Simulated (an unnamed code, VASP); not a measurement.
## Two plane-wave programs on NaRh

```
CELL_PARAMETERS angstrom
-1.37256 -2.37599 0.00024
4.17934 -2.41392 0.00021
0.00016 0.00065 5.01276
ATOMIC_POSITIONS crystal
Na 0.87479 0.28824 0.49999
Na 0.37477 0.78823 0.50001
Rh 0.37522 0.46176 0.00000
Rh 0.87522 0.96177 0.00000
```

Change from the starting cell: cell x2, atoms moved at random (sigma 0.1 Å) and cell strained at random (1.5 %), then relaxed without symmetry.

Alike in both runs: functional PBE; k mesh 8 × 4 × 4; occupations gaussian, width 0.2 eV; no spin polarisation.

The unnamed code relaxed the structure, and its values are those at the end. VASP's run is a single point on that final structure, the one shown.

|  | VASP | unnamed code |
| --- | --- | --- |
| version | VASP 6.6.1 | unnamed code |
| potentials or method | VASP PAW PBE potentials, release 64 (Na_pv, Rh_pv), cutoff 520 eV | scalar-relativistic, plane waves, PAW |
| valence electrons in the cell | 44 | 52 |

VASP gave:

```
gap on the k mesh at the Fermi level (eV) : none
pressure (GPa)                            : 0.1
```

Question: What did the unnamed code give for the same quantities?

Answer: gap on the k mesh at the Fermi level (eV): none; pressure (GPa): 0.0.

A gap of «none» marks a metal or a gap that the smearing closes. With one functional, cell and mesh, what is left measures potentials, basis and numerics. VASP's potentials hold 44 valence electrons a cell and the unnamed code's 52, so a difference there can come from the potentials and not from the codes.

Cost of the runs:

- unnamed code: 94 s of wall time on 1 thread of an Arm Neoverse V2, started by `dft run input.yaml --threads 1 --pin off --max-ram 2048MiB --backend cpu --events-out ev --progress --plain --runs-dir out`.

Each run was timed once on a shared host, so it is rough. The unnamed code's time covers its whole relaxation, of 8 steps. The unnamed code was a development build.
